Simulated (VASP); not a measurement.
Write the native input for VASP 6.6.1 that does the following.

- Task: relaxation of cell and atoms
- Functional: PBEsol
- Potentials or basis: VASP PAW PBE potentials, release 64 (Ba_sv, Ti_sv, O)
- Cutoff: 600 eV
- k mesh: 3 × 3 × 3
- Occupations: gaussian, width 0.02 eV
- Spin: no spin polarisation
- Dipole correction: no
- Further INCAR settings: ALGO = Normal; EDIFF = 1e-07; IBRION = 2; EDIFFG = -0.002; NSW = 100; ISIF = 3

The structure of BaTiO3 lies in POSCAR:

```
BaTiO3
1.0
    2.8482561200      1.6444414400      2.3355603300
   -2.8482561200      1.6444414400      2.3355603300
    0.0000000000     -3.2888828800      2.3355603300
Ba Ti O
1 1 3
Direct
    0.0001460400      0.0001460400      0.0001460400
    0.5001460400      0.5001460400      0.5001460400
    0.5001460400      1.0001460400      0.5001460400
    0.5001460400      0.5001460400      1.0001460400
    1.0001460400      0.5001460400      0.5001460400
```

These files were run (other wordings do the same):

INCAR

```
SYSTEM = BaTiO3
ALGO     = Normal         ! electronic algorithm
EDIFF    = 1E-7           ! SCF threshold, eV
EDIFFG   = -0.002         ! ionic threshold
ENCUT    = 600            ! plane-wave cutoff, eV
GGA      = PS             ! functional
GGA_COMPAT= .False.      
IBRION   = 2              ! ionic algorithm
ISIF     = 3              ! what is computed and relaxed
ISMEAR   = 0              ! smearing method
LASPH    = .True.         ! aspherical terms in the spheres
LCHARG   = .False.        ! write CHGCAR
LREAL    = .False.        ! projectors in reciprocal space
LWAVE    = .False.        ! write WAVECAR
NELM     = 120            ! most SCF steps
NELMIN   = 4            
NSW      = 100            ! ionic steps
PREC     = Accurate       ! precision mode
SIGMA    = 0.02           ! smearing width, eV
```

KPOINTS

```
k-points
0
Gamma
  3 3 3
  0 0 0
```

Potentials or basis: VASP PAW PBE potentials, release 64 (Ba_sv, Ti_sv, O).

Run with:

```sh
$ cat potpaw_PBE.64/Ba_sv/POTCAR potpaw_PBE.64/Ti_sv/POTCAR potpaw_PBE.64/O/POTCAR > POTCAR
$ mpirun -np 1 vasp_std > vasp.out
```

Results of the run:

```json
{
 "Relaxed volume": "12.66 Å³/atom",
 "Relaxed cell": "a = 3.985 Å, b = 3.985 Å, c = 3.985 Å, α = 90.00°, β = 90.00°, γ = 90.00°",
 "Space group after relaxing (to 0.1 Å)": "Pm-3m (No. 221)",
 "Energy gained by relaxing": "9.1 meV/atom",
 "Ionic steps": "8",
 "Pressure after relaxing": "0.0 GPa",
 "Band gap on the k mesh": "1.78 eV"
}
```

Caveat: the k points lie up to 0.53 Å⁻¹ apart in the final cell; the PAW data sets were made with another functional, which shifts forces and pressure a little; spin-orbit coupling is left out, which moves the levels of the heavy elements.

Wall time 92 s on 1 thread of Intel(R) Xeon(R) Processor (Emerald Rapids), with other jobs on the host, peak memory 0.19 GiB.
